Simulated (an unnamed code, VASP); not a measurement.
**P in VASP and in the unnamed code**

```
CELL_PARAMETERS angstrom
3.41815 0.08194 0.03749
0.86984 34.69224 0.81437
0.05288 0.10822 4.69869
ATOMIC_POSITIONS crystal
P 0.98522 0.97113 0.59482
P 0.07031 0.03452 0.41075
P 0.40860 0.02317 0.08001
P 0.53587 0.97117 0.91441
```

Change from the starting cell: all atoms moved at random (sigma 0.15 Å a component), cell strained at random (sigma 0.03).

Alike in both runs: task single point; functional PBEsol; k mesh 8 × 1 × 6; occupations gaussian, width 0.05 eV; no spin polarisation.

|  | VASP | unnamed code |
| --- | --- | --- |
| version | VASP 6.6.1 | unnamed code |
| potentials or method | VASP PAW PBE potentials, release 64 (P) | scalar-relativistic, plane waves, PAW |
| plane-wave cutoff (eV) | 520 | 420 |
| valence electrons in the cell | 20 | 20 |

|  | VASP | unnamed code | unnamed code less VASP |
| --- | --- | --- | --- |
| gap on the k mesh at the Fermi level (eV) | 0.07 | 0.07 | +0.005 |
| least direct gap on the mesh (eV) | 0.07 | 0.07 | +0.005 |
| rms of the force components (eV/Å) | 1.850 | 1.861 | +0.0109 |

VASP's potentials were made for PBE, not for PBEsol. Atom by atom the forces differ by 0.020 eV/Å (rms over components).

How long it took:

- unnamed code: 11 s of wall time on 2 threads of an Intel Xeon Platinum 8259CL (Skylake/Cascade Lake), started by `dft run input.yaml --threads 2 --pin off --max-ram 5120MiB --backend cpu --events-out ev --progress --plain --runs-dir out`.

Each time is that of a single run on a shared host, so it is rough. A run may also have computed things that aren't shown. The unnamed code was a development build. These times show the scale of the cost.
